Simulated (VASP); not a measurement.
# Ti2HgS4 (I-4) in VASP: single point with r2SCAN

Aim: the single point of Ti2HgS4 with r2SCAN.

Program: VASP 6.6.1. These are calculated values, not measurements. Logs are shortened: lines on timing, memory, paths and dates and some standing lists are left out, and cuts for length are marked.

### Step 1. The cell of the first run

Symmetry: I-4, No. 82, tetragonal system. The conventional cell has a = 5.578 Å, b = 5.578 Å, c = 10.428 Å, α = 90.00°, β = 90.00°, γ = 90.00°. Ti (site symmetry -4) has 4 S at 2.31 Å within 3.1 Å. Ti (site symmetry -4) has 4 S at 2.37 Å within 3.1 Å. Within 3.4 Å of Hg (site symmetry -4) lie 4 S at 2.57 Å. S (site symmetry 1) has 2 Ti at 2.31 to 2.37 Å and 1 Hg at 2.57 Å within 3.1 Å.

### Step 2. Single point, r2SCAN, collinear spin

Contents of POSCAR:

```
Ti2HgS4
1.0
    0.0000000000      5.5778120500      0.0000000000
    5.5778120500      0.0000000000      0.0000000000
    2.7889055200      2.7889055200     -5.2139529900
Ti Hg S
2 1 4
Direct
    0.5000000000      0.5000000000      0.0000000000
    0.7500000000      0.2500000000      0.5000000000
    0.0000000000      0.0000000000      0.0000000000
    0.3970000000      0.4170000000      0.7260000000
    0.5830000000      0.1230000000      0.2740000000
    0.8770000000      0.8570000000      0.7260000000
    0.1430000000      0.6030000000      0.2740000000
```

Contents of INCAR.step1:

```
SYSTEM = Ti2HgS4
ALGO = Normal
EDIFF = 1E-4
ENCUT = 520
GGA = PE
ISMEAR = -1
ISPIN = 2
LASPH = .True.
LCHARG = .False.
LMAXMIX = 4
LREAL = .False.
LWAVE = .True.
MAGMOM = 1 -1 0 0 0 0 0
NBANDS = 43
NELECT = 61.0
NELM = 150
PREC = Accurate
SIGMA = 0.1
```

Contents of INCAR.step2:

```
SYSTEM = Ti2HgS4
ALGO = Normal
EDIFF = 1E-6
ENCUT = 520
ISIF = 2
ISMEAR = -1
ISPIN = 2
ISTART = 1
LASPH = .True.
LCHARG = .False.
LMAXMIX = 4
LMIXTAU = .True.
LORBIT = 11
LREAL = .False.
LWAVE = .False.
MAGMOM = 1 -1 0 0 0 0 0
METAGGA = R2SCAN
NBANDS = 43
NELECT = 61.0
NELM = 150
PREC = Accurate
SIGMA = 0.1
```

Contents of KPOINTS:

```
k-points
0
Gamma
  4 4 4
  0 0 0
```

Potentials or basis: VASP PAW PBE potentials, release 64 (Ti_sv, Hg, S).

Launch:

```
$ cat potpaw_PBE.64/Ti_sv/POTCAR potpaw_PBE.64/Hg/POTCAR potpaw_PBE.64/S/POTCAR > POTCAR
$ cp INCAR.step1 INCAR
$ mpirun -np 1 vasp_std > vasp.out
$ cp INCAR.step2 INCAR
$ mpirun -np 1 vasp_std > vasp.out
```

OUTCAR:

```text
SYSTEM = Ti2HgS4
   EDIFF = 1E-6
   ENCUT = 520
   ISIF = 2
   ISMEAR = -1
   ISPIN = 2
   ISTART = 1
   LASPH = .True.
   LORBIT = 11
   LREAL = .False.
   METAGGA = R2SCAN
   NELECT = 61.0
   NELM = 150
   PREC = Accurate

 ion  position               nearest neighbor table
   1  0.500  0.500  0.000-   4 2.31   7 2.31   5 2.31   6 2.31
   2  0.750  0.250  0.500-   5 2.37   4 2.37   6 2.37   7 2.37
   3  0.000  0.000  0.000-   6 2.57   7 2.57   5 2.57   4 2.57
   4  0.397  0.417  0.726-   1 2.31   2 2.37   3 2.57
   5  0.583  0.123  0.274-   1 2.31   2 2.37   3 2.57
   6  0.877  0.857  0.726-   1 2.31   2 2.37   3 2.57
   7  0.143  0.603  0.274-   1 2.31   2 2.37   3 2.57

  LATTYP: Found a body centered tetragonal cell.
 ALAT       =     5.5778120500
 C/A-ratio  =     1.8695334096

  Lattice vectors:

 A1 = (  -2.7889055200,   2.7889065300,   5.2139529900)
 A2 = (   2.7889065300,  -2.7889055200,   5.2139529900)
 A3 = (   2.7889055200,   2.7889055200,  -5.2139529900)

Analysis of symmetry for initial positions (statically):
=====================================================================
 Subroutine PRICEL returns:
 Original cell was already a primitive cell.

 Routine SETGRP: Setting up the symmetry group for a
 body centered tetragonal supercell.

 Subroutine GETGRP returns: Found  4 space group operations
 (whereof  4 operations were pure point group operations)
 out of a pool of 16 trial point group operations.

The static configuration has the point symmetry S_4 .

Analysis of symmetry for dynamics (positions and initial velocities):
=====================================================================
 Subroutine PRICEL returns:
 Original cell was already a primitive cell.

 Routine SETGRP: Setting up the symmetry group for a
 body centered tetragonal supercell.

 Subroutine GETGRP returns: Found  4 space group operations
 (whereof  4 operations were pure point group operations)
 out of a pool of 16 trial point group operations.

The dynamic configuration has the point symmetry S_4 .

Analysis of structural, dynamic, and magnetic symmetry:
=====================================================================
 Subroutine PRICEL returns:
 Original cell was already a primitive cell.

 Routine SETGRP: Setting up the symmetry group for a
 body centered tetragonal supercell.

 Subroutine GETGRP returns: Found  4 space group operations
 (whereof  4 operations were pure point group operations)
 out of a pool of 16 trial point group operations.

The overall configuration has the point symmetry S_4 .

 Subroutine INISYM returns: Found  4 space group operations
 (whereof  4 operations are pure point group operations),
 and found     1 'primitive' translations

----------------------------------------------------------------------------------------

                                     Primitive cell

  volume of cell :     162.2164

  direct lattice vectors                    reciprocal lattice vectors
     0.000000000  5.577812050  0.000000000     0.000000000  0.179281767  0.095896513
     5.577812050  0.000000000  0.000000000     0.179281767  0.000000000  0.095896513
     2.788905520  2.788905520 -5.213952990     0.000000000  0.000000000 -0.191793060

  length of vectors
     5.577812050  5.577812050  6.537682600     0.203317715  0.203317715  0.191793060

  position of ions in fractional coordinates (direct lattice)
     0.500000000  0.500000000  0.000000000
     0.750000000  0.250000000  0.500000000
     0.000000000  0.000000000  0.000000000
     0.397000000  0.417000000  0.726000000
     0.583000000  0.123000000  0.274000000
     0.877000000  0.857000000  0.726000000
     0.143000000  0.603000000  0.274000000

  ion indices of the primitive-cell ions
   primitive index   ion index
                 1           1
                 2           2
                 3           3
                 4           4
                 5           5
                 6           6
                 7           7

----------------------------------------------------------------------------------------

 KPOINTS: k-points

Automatic generation of k-mesh.
 Grid dimensions read from file:
 generate k-points for:    4    4    4

 Generating k-lattice:

  Cartesian coordinates                     Fractional coordinates (reciprocal lattice)
     0.000000000  0.044820442  0.023974128     0.250000000  0.000000000  0.000000000
     0.044820442  0.000000000  0.023974128     0.000000000  0.250000000  0.000000000
     0.000000000  0.000000000 -0.047948265     0.000000000  0.000000000  0.250000000

  Length of vectors
     0.050829429  0.050829429  0.047948265

  Shift w.r.t. Gamma in fractional coordinates (k-lattice)
     0.000000000  0.000000000  0.000000000

 Subroutine IBZKPT returns following result:
 ===========================================

 Found     14 irreducible k-points:

 Following reciprocal coordinates:
            Coordinates               Weight
  0.000000  0.000000  0.000000      1.000000
  0.250000  0.000000  0.000000      8.000000
  0.500000  0.000000  0.000000      4.000000
  0.250000  0.250000  0.000000      8.000000
  0.500000  0.250000  0.000000      8.000000
 -0.250000  0.500000  0.000000      8.000000
 -0.250000  0.250000  0.000000      4.000000
  0.500000  0.500000  0.000000      2.000000
  0.000000  0.000000  0.250000      2.000000
  0.500000  0.000000  0.250000      4.000000
 -0.250000  0.000000  0.250000      8.000000
  0.500000  0.500000  0.250000      2.000000
 -0.250000 -0.250000  0.250000      4.000000
  0.000000  0.000000  0.500000      1.000000
   k-points           NKPTS =     14   k-points in BZ     NKDIM =     14   number of bands    NBANDS=     43
   number of dos      NEDOS =    301   number of ions     NIONS =      7
   total plane-waves  NPLWV =  88200
   dimension x,y,z NGX =    42 NGY =   42 NGZ =   50
   dimension x,y,z NGXF=    84 NGYF=   84 NGZF=  100
   ions per type =               2   1   4
   NGX,Y,Z   is equivalent  to a cutoff of  12.52, 12.52, 12.71 a.u.
   NGXF,Y,Z  is equivalent  to a cutoff of  25.04, 25.04, 25.43 a.u.
 SYSTEM =  Ti2HgS4
   PREC   = accura    normal or accurate (medium, high low for compatibility)
   ISTART =      1    job   : 0-new  1-cont  2-samecut
   ICHARG =      0    charge: 1-file 2-atom 10-const
   ISPIN  =      2    spin polarized calculation?
   LNONCOLLINEAR =      F non collinear calculations
   LSORBIT =      F    spin-orbit coupling
   LASPH  =      T    aspherical Exc in radial PAW
   ENCUT  =  520.0 eV  38.22 Ry    6.18 a.u.  10.37 10.37 12.16*2*pi/ulx,y,z
   NELM   =    150;   NELMIN=  2; NELMDL=  0     # of ELM steps
   EDIFF  = 0.1E-05   stopping-criterion for ELM
   LREAL  =      F    real-space projection
   EDIFFG = 0.1E-04   stopping-criterion for IOM
   NSW    =      0    number of steps for IOM
   IBRION =     -1    ionic relax: 0-MD 1-quasi-New 2-CG
   NFREE  =      0    steps in history (QN), initial steepest desc. (CG)
   ISIF   =      2    stress and relaxation
   ISYM   =      2    0-nonsym 1-usesym 2-fastsym
   POTIM  = 0.5000    time-step for ionic-motion
   TEBEG  =    0.0;   TEEND  =   0.0 temperature during run
   PSTRESS=    0.0 pullay stress
   NELECT =      61.0000    total number of electrons
   NUPDOWN=      -1.0000    fix difference up-down
   EMIN   =  10.00;   EMAX   =-10.00  energy-range for DOS
   EFERMI =   0.00;   METHOD = LEGACY
   ISMEAR =    -1;   SIGMA  =   0.10  broadening in eV -4-tet -1-fermi 0-gaus
   EFERMI_NEDOS =   21; number of points for ismear=-14 and -15
   IALGO  =     38    algorithm
   IMIX   =      4    mixing-type and parameters
     AMIX     =   0.40;   BMIX     =  1.00
     AMIX_MAG =   1.60;   BMIX_MAG =  1.00
  volume/ion in A,a.u.               =      23.17       156.38
  Fermi-wavevector in a.u.,A,eV,Ry     =   1.181644  2.232983 18.997563  1.396281
  Thomas-Fermi vector in A             =   2.317913
   LORBIT       =     11    0 simple, 1 ext, 2 COOP (PROOUT), +10 PAW based schemes
   METAGGA = R2SCAN    functional components
   LHFCALC =     F    Hartree Fock is set to
   AEXX    =    0.0000 exact exchange contribution
   IVDW    =     0    specifies the selected vdW correction
   LEPSILON=     F    determine dielectric tensor
   LRPA    =     F    only Hartree local field effects (RPA)
 spin polarized calculation
  energy-cutoff  :      520.00
  volume of cell :      162.22
 maximum number of plane-waves:      4432
 NGX is ok and might be reduce to    42

 number of electron      60.9999993 magnetization      -2.7833117

 Free energy of the ion-electron system (eV)
  ---------------------------------------------------
  ext. energy  EPLUGINS =         0.00000000
  ---------------------------------------------------
  free energy    TOTEN  =      -109.23543669 eV

  energy without entropy =     -109.09184818  energy(sigma->0) =     -109.16364244

 E-fermi :   4.9043     XC(G=0):  -9.9801

 val. band max:        4.8906577256   @ k =   0.0000   0.0000   0.0000
 cond. band min:       4.9727600296   @ k =   0.2500   0.0000   0.0000
 fundamental gap:      0.0821023041
 Fermi energy:         4.9042836904

 spin component 1

 k-point     1 :       0.0000    0.0000    0.0000
  band No.  band energies     occupation
      1     -54.3263      1.00000
      2     -53.8702      1.00000
      3     -29.7083      1.00000
      4     -29.7082      1.00000
      5     -29.4264      1.00000
      6     -29.2885      1.00000
[... 34 lines left out ...]
     41       9.3988      0.00000
     42      10.1223      0.00000
[... 543 lines left out ...]
      1     -54.3264      1.00000
      2     -53.8702      1.00000
      3     -29.7084      1.00000
      4     -29.7084      1.00000
      5     -29.4243      1.00000
      6     -29.2910      1.00000
[... 34 lines left out ...]
     41       8.6223      0.00000
     42       9.8242      0.00000
 Fermi energy:         4.9042836904

 spin component 2

 k-point     1 :       0.0000    0.0000    0.0000
  band No.  band energies     occupation
      1     -55.4948      1.00000
      2     -55.3565      1.00000
      3     -30.8158      1.00000
      4     -30.8158      1.00000
      5     -30.7559      1.00000
      6     -30.7058      1.00000
[... 34 lines left out ...]
     41       8.9350      0.00000
     42       9.3705      0.00000
[... 543 lines left out ...]
      1     -55.4948      1.00000
      2     -55.3566      1.00000
      3     -30.8163      1.00000
      4     -30.8162      1.00000
      5     -30.7506      1.00000
      6     -30.7113      1.00000
[... 34 lines left out ...]
     41       8.3409      0.00000
     42       9.4110      0.00000
 [bands above 42 left out]

------------------------ aborting loop because EDIFF is reached ----------------------------------------

  FORCE on cell =-STRESS in cart. coord.  units (eV):
  Direction    XX          YY          ZZ          XY          YZ          ZX
  --------------------------------------------------------------------------------------
  -------------------------------------------------------------------------------------
  Total       11.3731026     11.3731026     11.5761971      0.0000860      0.0000011      0.0000011
  in kB      112.3297203    112.3297203    114.3356416      0.0008495      0.0000111      0.0000111
  external PRESSURE =     112.9983607 kB  Pullay stress =       0.0000000 kB

 VOLUME and BASIS-vectors are now :
 -----------------------------------------------------------------------------
  energy-cutoff  :      520.00
  volume of cell :      162.22
      direct lattice vectors                 reciprocal lattice vectors
     0.000000000  5.577812050  0.000000000     0.000000000  0.179281767  0.095896513
     5.577812050  0.000000000  0.000000000     0.179281767  0.000000000  0.095896513
     2.788905520  2.788905520 -5.213952990     0.000000000  0.000000000 -0.191793060

 POSITION                                       TOTAL-FORCE (eV/Angst)
 -----------------------------------------------------------------------------------
      2.78891      2.78891      0.00000         0.000000      0.000000     -0.000000
      2.78891      5.57781     -2.60698        -0.000000     -0.000000     -0.000000
      0.00000      0.00000      0.00000        -0.000000     -0.000000     -0.000000
      4.35069      4.23914     -3.78533        -0.111696      0.124984      0.148105
      1.45023      4.01602     -1.42862         0.124984      0.111696     -0.148105
      6.80493      6.91649     -3.78533         0.111696     -0.124984      0.148105
      4.12758      1.56179     -1.42862        -0.124984     -0.111696     -0.148105
 -----------------------------------------------------------------------------------
    total drift:                               -0.000007     -0.000021      0.000000

  FREE ENERGIE OF THE ION-ELECTRON SYSTEM (eV)
  ---------------------------------------------------
  free  energy   TOTEN  =      -109.2354366939 eV

  energy  without entropy=     -109.0918481800  energy(sigma->0) =     -109.16364244

 total charge

# of ion       s       p       d       tot
------------------------------------------
    1        2.201   6.150   2.013  10.364
    2        2.174   6.119   2.018  10.312
    3        0.746   0.416   9.391  10.553
    4        1.332   2.467   0.000   3.799
    5        1.332   2.467   0.000   3.799
    6        1.332   2.467   0.000   3.799
    7        1.332   2.467   0.000   3.799
--------------------------------------------------
tot         10.450  22.554  13.423  46.426

 magnetization (x)

# of ion       s       p       d       tot
------------------------------------------
    1       -0.017  -0.013  -0.929  -0.959
    2       -0.018  -0.015  -1.206  -1.239
    3       -0.073  -0.017   0.001  -0.089
    4        0.002   0.039   0.000   0.040
    5        0.002   0.039   0.000   0.040
    6        0.002   0.039   0.000   0.040
    7        0.002   0.039   0.000   0.040
--------------------------------------------------
tot         -0.101   0.110  -2.134  -2.125
```

It took 23 min on 1 thread of Intel Xeon 8259CL, shared host; peak memory 0.5 GiB.

Results:

```
Free energy                                           : -109.2354 eV
Largest force                                         : 0.224 eV/Å
Net moment                                            : -2.78 μB per cell
Site moments                                          : Ti -0.96, -1.24; Hg -0.09; S +0.04 μB
Valence electrons inside the program's atomic spheres : Ti 10.36, 10.31; Hg 10.55; S 3.80
```

Forces in eV/Å, atoms in the order of the input:
```
Ti   0.000  0.000  0.000
Ti   0.000  0.000  0.000
Hg   0.000  0.000  0.000
S   -0.112  0.125  0.148
S    0.125  0.112 -0.148
S    0.112 -0.125  0.148
S   -0.125 -0.112 -0.148
```

Levels at points of the mesh, in eV from the Fermi level:
Spin up:
| k point | band 27 | band 28 | band 29 | band 30 | band 31 | band 32 |
| --- | --- | --- | --- | --- | --- | --- |
| (0.00, 0.00, 0.00) | -3.46 | -3.46 | -3.26 | -0.30 | -0.01 | 1.02 |
| (0.50, 0.00, 0.00) | -3.31 | -3.26 | -2.92 | 0.80 | 0.85 | 1.09 |
| (0.50, 0.50, 0.00) | -3.11 | -3.03 | -2.94 | 0.42 | 0.95 | 1.15 |
| (0.00, 0.00, 0.50) | -3.31 | -3.30 | -3.30 | -0.33 | 0.87 | 0.87 |
Spin down:
| k point | band 30 | band 31 | band 32 | band 33 | band 34 | band 35 |
| --- | --- | --- | --- | --- | --- | --- |
| (0.00, 0.00, 0.00) | -1.14 | -1.00 | -0.22 | 0.31 | 0.36 | 0.36 |
| (0.50, 0.00, 0.00) | -0.48 | -0.35 | 0.09 | 0.17 | 0.35 | 0.86 |
| (0.50, 0.50, 0.00) | -0.38 | -0.19 | -0.16 | 0.14 | 0.37 | 0.87 |
| (0.00, 0.00, 0.50) | -1.35 | -0.69 | -0.35 | 0.36 | 0.37 | 0.37 |

Caveat: the cell carries a net charge on a neutralising background, which shifts energy and pressure; the cell is charged against a uniform background, so pressure and absolute levels hang on convention; the PAW data sets were made with another functional, which shifts forces and pressure a little; spin-orbit coupling is left out, which moves the levels of the heavy elements.
